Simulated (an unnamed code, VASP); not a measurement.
# C: VASP beside the unnamed code

```
C
1.0
     2.51806    0.00000    0.00000
    -1.25903    2.18071    0.00000
     0.00000    0.00000    8.30469
C
8
Direct
  0.98015 0.97872 0.09297
  0.01985 0.02128 0.59297
  0.01985 0.02128 0.40703
  0.98015 0.97872 0.90703
  0.31708 0.64924 0.15553
  0.68292 0.35076 0.65553
  0.34959 0.68409 0.34447
  0.65041 0.31591 0.84447
```

Change from the starting cell: mode 4 frozen in at -0.023 Å and mode 5 at -0.046 Å (largest displacements).

Alike in both runs: task single point; functional PBE; k mesh 12 × 12 × 4; occupations gaussian, width 0.05 eV; no spin polarisation.

```csv
,VASP,unnamed code
version,VASP 6.6.1,unnamed code
potentials or method,"VASP PAW PBE potentials, release 64 (C)","scalar-relativistic, plane waves, PAW"
plane-wave cutoff (eV),520,520
valence electrons in the cell,32,32
```

The unnamed code gave:

- gap on the k mesh at the Fermi level (eV): 4.54
- least direct gap on the mesh (eV): 5.31
- pressure (GPa): 0.0
- traceless stress, the component that is largest in VASP (GPa): -0.14
- rms of the force components (eV/Å): 0.184

Q: Estimate VASP's values.

A: gap on the k mesh at the Fermi level (eV): 4.53; least direct gap on the mesh (eV): 5.30; pressure (GPa): 0.7; traceless stress, the component that is largest in VASP (GPa): -0.14; rms of the force components (eV/Å): 0.184.

Atom by atom the forces differ by 0.003 eV/Å (rms over components).

Time and hardware:

|  | VASP | unnamed code |
| --- | --- | --- |
| wall time | not given | 29 s |
| run on | 1 core | 2 threads |
| processor | Intel Xeon 6975P-C (Granite Rapids) | Arm Neoverse N1 |
| launch command | `mpirun -np 1 vasp_std > vasp.out` | `dft run input.yaml --threads 2 --pin off --max-ram 4096MiB --backend cpu --events-out ev --progress --plain --runs-dir out` |

Each run was timed once on a host shared with other jobs, which can slow it. A time includes anything else that the run computed. The unnamed code was a development build.
